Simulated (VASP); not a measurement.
# HC6 in VASP: a series of runs

HC6 is run at these levels: LDA; tasks: single point.

Everything below comes from runs of VASP 6.6.1. Logs are shortened: lines on timing, memory, paths and dates and some standing lists are left out, and cuts for length are marked.

## (1) The cell of the first run

The cell holds a wire or tube with vacuum around it, 14 atoms: a = 4.889 Å, b = 8.869 Å, c = 22.747 Å, α = 90.00°, β = 90.00°, γ = 97.92°.

## (2) Single point, LDA

Input file INCAR:

```
SYSTEM = HC6
ALGO = Normal
DIPOL = 0.5 0.5 0.315
EDIFF = 1E-7
ENCUT = 520
IDIPOL = 3
ISIF = 2
ISMEAR = 0
LASPH = .TRUE.
LCHARG = .FALSE.
LDIPOL = .TRUE.
LREAL = .FALSE.
LWAVE = .FALSE.
NBANDS = 38
NELM = 100
PREC = Accurate
SIGMA = 0.1
```

Input file KPOINTS:

```
k-points
0
G
  6 3 1
  0 0 0
```

Input file POSCAR:

```
HC6
1.0
    4.8889075235      0.0000000000      0.0000000000
   -1.2222268809      8.7842777898      0.0000000000
    0.0000000000      0.0000000000     22.7472999250
C H
12 2
Direct
    0.0193593843      0.0774375370      0.1758450459
    0.5193593842      0.0774375370      0.1758450459
    0.2741992303      0.0967969212      0.2059521363
    0.7741992303      0.0967969212      0.2059521363
    0.2838789224      0.1355156897      0.2661663168
    0.7838789224      0.1355156897      0.2661663168
    0.0386178296      0.1544718076      0.2954947895
    0.5386178296      0.1544718076      0.2954947895
    0.0488209147      0.1952857701      0.3583563417
    0.5488209147      0.1952857701      0.3583563417
    0.3031079910      0.2124325380      0.3845423393
    0.8031079910      0.2124325380      0.3845423393
    0.0488209147      0.1287047909      0.5164261237
    0.0488209147      0.2618667493      0.5164261237
```

Potentials or basis: VASP PAW LDA potentials, release 64 (C, H).

Launch:

```sh
> cat potpaw_LDA.64/C/POTCAR potpaw_LDA.64/H/POTCAR > POTCAR
> mpirun -np 1 vasp_std > vasp.out
```

OUTCAR:

```text
SYSTEM = HC6
   EDIFF = 1E-7
   ENCUT = 520
   ISIF = 2
   ISMEAR = 0
   LASPH = .TRUE.
   LREAL = .FALSE.
   NELM = 100
   PREC = Accurate

 ion  position               nearest neighbor table
   1  0.019  0.077  0.176-   3 1.41   4 1.41
   2  0.519  0.077  0.176-   3 1.41   4 1.41
   3  0.274  0.097  0.206-   5 1.41   1 1.41   2 1.41
   4  0.774  0.097  0.206-   6 1.41   2 1.41   1 1.41
   5  0.284  0.136  0.266-   8 1.40   7 1.40   3 1.41
   6  0.784  0.136  0.266-   7 1.40   8 1.40   4 1.41
   7  0.039  0.154  0.295-   6 1.40   5 1.40   9 1.47
   8  0.539  0.154  0.295-   5 1.40   6 1.40  10 1.47
   9  0.049  0.195  0.358-  12 1.37  11 1.37   7 1.47
  10  0.549  0.195  0.358-  11 1.37  12 1.37   8 1.47
  11  0.303  0.212  0.385-  10 1.37   9 1.37
  12  0.803  0.212  0.385-   9 1.37  10 1.37
  13  0.049  0.129  0.516-
  14  0.049  0.262  0.516-

  LATTYP: Found a simple monoclinic cell.
 ALAT       =     4.8889075235
 B/A-ratio  =     4.6528390680
 C/A-ratio  =     1.8140861245
 COS(beta)  =    -0.1378104361

  Lattice vectors:

 A1 = (   4.8889075235,   0.0000000000,   0.0000000000)
 A2 = (   0.0000000000,   0.0000000000, -22.7472999250)
 A3 = (  -1.2222268809,   8.7842777898,   0.0000000000)

Analysis of symmetry for initial positions (statically):
=====================================================================
 Subroutine PRICEL returns:
 Original cell was already a primitive cell.

 Routine SETGRP: Setting up the symmetry group for a
 simple monoclinic supercell.

 Subroutine GETGRP returns: Found  1 space group operations
 (whereof  1 operations were pure point group operations)
 out of a pool of  4 trial point group operations.

The static configuration has the point symmetry C_1 .

Analysis of symmetry for dynamics (positions and initial velocities):
=====================================================================
 Subroutine PRICEL returns:
 Original cell was already a primitive cell.

 Routine SETGRP: Setting up the symmetry group for a
 simple monoclinic supercell.

 Subroutine GETGRP returns: Found  1 space group operations
 (whereof  1 operations were pure point group operations)
 out of a pool of  4 trial point group operations.

The dynamic configuration has the point symmetry C_1 .
[... 124 lines left out ...]
   EFERMI_NEDOS =   21; number of points for ismear=-14 and -15
   IALGO  =     38    algorithm
   IMIX   =      4    mixing-type and parameters
     AMIX     =   0.40;   BMIX     =  1.00
     AMIX_MAG =   1.60;   BMIX_MAG =  1.00
  volume/ion in A,a.u.               =      69.78       470.89
  Fermi-wavevector in a.u.,A,eV,Ry     =   0.607830  1.148632  5.026775  0.369458
  Thomas-Fermi vector in A             =   1.662436
   LORBIT       =      0    0 simple, 1 ext, 2 COOP (PROOUT), +10 PAW based schemes
   GGA     = CA    functional components
   LHFCALC =     F    Hartree Fock is set to
   AEXX    =    0.0000 exact exchange contribution
   IVDW    =     0    specifies the selected vdW correction
   LEPSILON=     F    determine dielectric tensor
   LRPA    =     F    only Hartree local field effects (RPA)
 non-spin polarized calculation
 Gauss-broadening in eV      SIGMA  =   0.10
  energy-cutoff  :      520.00
  volume of cell :      976.89
 maximum number of plane-waves:     26370
   NGX = 19   NGY = 33   NGZ = 85

 dipolmoment           0.000000      0.000000      0.032415 electrons x Angstroem

 number of electron      49.9999997 magnetization

 dipolmoment           0.000000      0.000000     -0.151785 electrons x Angstroem

 Free energy of the ion-electron system (eV)
  ---------------------------------------------------
  ext. energy  EPLUGINS =         0.00000000
  ---------------------------------------------------
  free energy    TOTEN  =      -112.48834139 eV

  energy without entropy =     -112.42860325  energy(sigma->0) =     -112.45847232

 E-fermi :  -4.8017     XC(G=0):  -2.0490

 val. band max:       -4.8465988016   @ k =   0.5000   0.3333   0.0000
 cond. band min:      -4.7692038411   @ k =   0.5000   0.0000   0.0000
 fundamental gap:      0.0773949605
 Fermi energy:        -4.8016845870

 k-point     1 :       0.0000    0.0000    0.0000
  band No.  band energies     occupation
      1     -23.5247      2.00000
      2     -21.8055      2.00000
      3     -19.3604      2.00000
      4     -19.3001      2.00000
      5     -19.2604      2.00000
      6     -17.6810      2.00000
[... 389 lines left out ...]
     36       1.2777      0.00000
     37       1.8444      0.00000
 [bands above 37 left out]

------------------------ aborting loop because EDIFF is reached ----------------------------------------

 vacuum level on the upper side and lower side of the slab       (xc-potential included)        -0.338         0.290

  FORCE on cell =-STRESS in cart. coord.  units (eV):
  Direction    XX          YY          ZZ          XY          YZ          ZX
  --------------------------------------------------------------------------------------
  -------------------------------------------------------------------------------------
  Total        0.4132988     -5.0237869      1.9648766      0.6928842      0.6356589     -0.0032805
  in kB        0.6778397     -8.2393708      3.2225385      1.1363798      1.0425262     -0.0053803
  external PRESSURE =      -1.4463309 kB  Pullay stress =       0.0000000 kB

 VOLUME and BASIS-vectors are now :
 -----------------------------------------------------------------------------
  energy-cutoff  :      520.00
  volume of cell :      976.89
      direct lattice vectors                 reciprocal lattice vectors
     4.888907524  0.000000000  0.000000000     0.204544675  0.028459938  0.000000000
    -1.222226881  8.784277790  0.000000000     0.000000000  0.113839751  0.000000000
     0.000000000  0.000000000 22.747299925     0.000000000  0.000000000  0.043961261

 POSITION                                       TOTAL-FORCE (eV/Angst)
 -----------------------------------------------------------------------------------
      0.00000      0.68023      4.00000        -0.000670      0.408867      1.668861
      2.44445      0.68023      4.00000         0.000354      0.406470      1.649404
      1.22223      0.85029      4.68486         0.009088     -0.809552     -3.251091
      3.66668      0.85029      4.68486        -0.008760     -0.809625     -3.250686
      1.22223      1.19041      6.05457         0.038236      0.372213      1.480196
      3.66668      1.19041      6.05457        -0.038568      0.372450      1.481039
     -0.00000      1.35692      6.72171         0.000834      0.028577      0.076801
      2.44445      1.35692      6.72171        -0.000550      0.002966      0.004207
     -0.00000      1.71544      8.15164         0.000158      0.051418      0.218339
      2.44445      1.71544      8.15164        -0.000004     -0.056149     -0.228603
      1.22223      1.86607      8.74730         0.169483      0.009115      0.143566
      3.66668      1.86607      8.74730        -0.168492      0.022498      0.154137
      0.08137      1.13058     11.74730        -0.592611      4.360185     -0.049292
     -0.08138      2.30031     11.74730         0.591501     -4.359433     -0.096879
 -----------------------------------------------------------------------------------
    total drift:                                0.000545      0.000318     -0.000312

  FREE ENERGIE OF THE ION-ELECTRON SYSTEM (eV)
  ---------------------------------------------------
  free  energy   TOTEN  =      -112.4883413907 eV

  energy  without entropy=     -112.4286032516  energy(sigma->0) =     -112.45847232

 vacuum level on the upper side and lower side of the slab         0.950         1.592
```

OSZICAR:

```text
N       E                     dE             d eps       ncg     rms          rms(c)
DAV:   1     0.418958159324E+03    0.41896E+03   -0.16184E+04   856   0.902E+02
DAV:   2    -0.191257925948E+02   -0.43808E+03   -0.40457E+03  1168   0.202E+02
DAV:   3    -0.116691102108E+03   -0.97565E+02   -0.96531E+02   960   0.104E+02
DAV:   4    -0.120834967163E+03   -0.41439E+01   -0.41107E+01   928   0.290E+01
[... 24 lines left out ...]
DAV:  29    -0.112488339958E+03   -0.13910E-05   -0.16967E-07   760   0.101E-03    0.126E-03
DAV:  30    -0.112488340957E+03   -0.99868E-06   -0.74605E-08   710   0.591E-04    0.115E-03
DAV:  31    -0.112488341173E+03   -0.21610E-06   -0.11157E-08   698   0.315E-04    0.697E-04
DAV:  32    -0.112488341365E+03   -0.19141E-06   -0.28788E-08   644   0.386E-04    0.173E-04
DAV:  33    -0.112488341391E+03   -0.25982E-07   -0.21719E-10   704   0.171E-04
   1 F= -.11248834E+03 E0= -.11245847E+03  d E =-.597381E-01
```

Run time: 10 min. Hardware: 1 thread of Intel Xeon Platinum 8488C (Sapphire Rapids), shared host; peak memory 0.79 GiB.

Results:

```
Free energy            : -112.4883 eV
Largest force          : 4.401 eV/Å
Band gap on the k mesh : 0.08 eV
```

Forces on the atoms (eV/Å):
```
C   -0.001  0.409  1.669
C    0.000  0.406  1.649
C    0.009 -0.810 -3.251
C   -0.009 -0.810 -3.251
C    0.038  0.372  1.480
C   -0.039  0.372  1.481
C    0.001  0.029  0.077
C   -0.001  0.003  0.004
C    0.000  0.051  0.218
C    0.000 -0.056 -0.229
C    0.169  0.009  0.144
C   -0.168  0.022  0.154
H   -0.593  4.360 -0.049
H    0.592 -4.359 -0.097
```

## (3) Single point, LDA

Input file INCAR:

```
SYSTEM = HC6
PREC = Accurate
ENCUT = 520
EDIFF = 1E-6
ISMEAR = 0
SIGMA = 0.1
LREAL = .FALSE.
LASPH = .TRUE.
NELM = 100
ALGO = Normal
ISIF = 2
LWAVE = .FALSE.
LCHARG = .TRUE.
LDIPOL = .TRUE.
IDIPOL = 3
DIPOL = 0.5 0.5 0.307
LELF = .TRUE.
LVHAR = .TRUE.
LVACPOTAV = .TRUE.
NBANDS = 38
```

Input file KPOINTS:

```
Automatic mesh
0
G
  6 3 1
  0 0 0
```

POSCAR: that of step 2 with these lines changed.

```diff
@@ -20,3 +20,3 @@
     0.8031079910      0.2124325380      0.3845423393
-    0.0488209147      0.1287047909      0.5164261237
-    0.0488209147      0.2618667493      0.5164261237
+    0.0488209147      0.1530031838      0.4605953216
+    0.0488209147      0.2375683564      0.4605953216
```

Potentials or basis: VASP PAW LDA potentials, release 64 (C, H).

Launch:

```sh
> cat potpaw_LDA.64/C/POTCAR potpaw_LDA.64/H/POTCAR > POTCAR
> mpirun -np 1 vasp_std > vasp.out
```

Run time: 9.6 min. Hardware: 1 thread of Intel Xeon Platinum 8488C (Sapphire Rapids), shared host; peak memory 0.78 GiB.

It converged, with:

| Item | Value |
| --- | --- |
| Free energy | -114.0693 eV |
| Largest force | 3.161 eV/Å |
| Band gap on the k mesh | 0.06 eV |

Forces in eV/Å, atoms in the order of the input:
```
C   -0.002  0.365  1.619
C    0.002  0.440  1.530
C    0.062 -0.792 -3.060
C   -0.062 -0.793 -3.059
C    0.160  0.304  1.268
C   -0.160  0.309  1.273
C    0.003  0.332  0.474
C   -0.002  0.068  0.111
C   -0.002  0.103 -0.027
C    0.004 -0.166 -0.788
C    0.250 -0.249  0.415
C   -0.238 -0.154  0.455
H    0.344 -1.163 -0.039
H   -0.359  1.396 -0.172
```

Levels at points of the mesh, in eV from the valence-band top:
```csv
k point,band 23,band 24,band 25,band 26,band 27,band 28
"(0.00, 0.00, 0.00)",-1.07,-0.21,-0.15,0.11,0.81,0.86
"(0.50, 0.00, 0.00)",-1.84,-0.65,0.00,0.06,0.37,2.79
```

## (4) Single point, LDA

Input file INCAR:

```
SYSTEM = HC6
ALGO = Normal
DIPOL = 0.5 0.5 0.315
EDIFF = 1E-6
ENCUT = 520
GGA = CA
IDIPOL = 3
ISIF = 2
ISMEAR = 0
LASPH = .True.
LCHARG = .True.
LDIPOL = .True.
LELF = .True.
LREAL = .False.
LVACPOTAV = .True.
LVHAR = .True.
LWAVE = .False.
NBANDS = 38
NELM = 60
PREC = Accurate
SIGMA = 0.1
```

Input file KPOINTS:

```
k-points
0
Gamma
  6 3 1
  0 0 0
```

POSCAR: that of step 3 with these lines changed.

```diff
@@ -20,3 +20,3 @@
     0.8031079910      0.2124325380      0.3845423393
-    0.0488209147      0.1530031838      0.4605953216
-    0.0488209147      0.2375683564      0.4605953216
+    0.0488209147      0.1434755077      0.5164261237
+    0.0488209147      0.2470960325      0.5164261237
```

Launch:

```sh
> cat potpaw_LDA.64/C/POTCAR potpaw_LDA.64/H/POTCAR > POTCAR
> mpirun -np 1 vasp_std > vasp.out
```

Run time: 7.8 min. Hardware: 1 thread of AMD EPYC 9R45 (Zen 5), shared host; peak memory 0.76 GiB.

The run converged. Its results:

| Property | Result |
| --- | --- |
| Free energy | -113.5345 eV |
| Largest force | 3.363 eV/Å |
| Band gap on the k mesh | 0.08 eV |

Forces on the atoms (eV/Å):
```
C    0.000  0.411  1.676
C    0.000  0.409  1.661
C    0.007 -0.812 -3.263
C   -0.007 -0.812 -3.263
C    0.030  0.375  1.489
C   -0.030  0.375  1.489
C    0.001  0.021  0.059
C    0.000  0.002  0.005
C    0.000  0.043  0.180
C    0.000 -0.040 -0.168
C    0.132  0.010  0.117
C   -0.132  0.017  0.124
H   -0.417  3.066 -0.037
H    0.417 -3.064 -0.071
```

Levels at points of the mesh, in eV from the valence-band top:
```tsv
k point	band 23	band 24	band 25	band 26	band 27	band 28
(0.00, 0.00, 0.00)	-0.38	-0.31	-0.18	0.48	0.64	0.90
(0.50, 0.00, 0.00)	-1.71	-0.02	0.00	0.08	0.11	2.99
```

(Part 1 of 2 ends here.)

The gap in the log of VASP goes by the Fermi energy; the results here count the filled bands.